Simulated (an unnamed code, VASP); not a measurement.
Two plane-wave programs on SnO2

```
CELL_PARAMETERS angstrom
4.76022 0.00000 0.00000
0.00000 4.76022 0.00000
0.00000 0.00000 3.20057
ATOMIC_POSITIONS crystal
Sn 0.00004 0.00004 0.00000
Sn 0.49931 0.49931 0.50000
O 0.30609 0.30609 0.00000
O 0.19633 0.80812 0.50000
O 0.69430 0.69430 0.00000
O 0.80812 0.19633 0.50000
```

Change from the starting cell: mode 6 (241.3 1/cm) frozen in, largest displacement +0.015 Å.

Alike in both runs: task single point; functional r2SCAN; k mesh 6 × 6 × 8; occupations gaussian, width 0.05 eV; no spin polarisation.

|  | VASP | unnamed code |
| --- | --- | --- |
| version | VASP 6.6.1 | unnamed code |
| potentials or method | VASP PAW PBE potentials, release 64 (Sn_d, O) | scalar-relativistic, plane waves, PAW |
| plane-wave cutoff (eV) | 660 | 500 |
| valence electrons in the cell | 52 | 52 |

```csv
,VASP,unnamed code,unnamed code less VASP
gap on the k mesh at the Fermi level (eV),1.80,1.77,-0.029
least direct gap on the mesh (eV),1.80,1.77,-0.029
pressure (GPa),0.9,0.0,-0.87
"traceless stress, the component that is largest in VASP (GPa)",0.37,0.02,-0.348
rms of the force components (eV/Å),0.036,0.033,-0.0030
```

VASP's potentials were made for PBE, not for r2SCAN. Atom by atom the forces differ by 0.013 eV/Å (rms over components).

Run times:

|  | VASP | unnamed code |
| --- | --- | --- |
| wall time | not given | 14 s |
| run on | 1 core | 2 threads |
| processor | virtual AMD Turin | Intel Xeon at 2.7 GHz |
| launch command | `mpirun -np 1 vasp_std > vasp.out` | `dft run input.yaml --threads 2 --pin off --max-ram 5120MiB --backend cpu --events-out ev --progress --plain --runs-dir out` |

Each time is that of a single run on a host shared with other jobs, which can slow it. A run may also have computed things that aren't shown. The unnamed code was a development build.
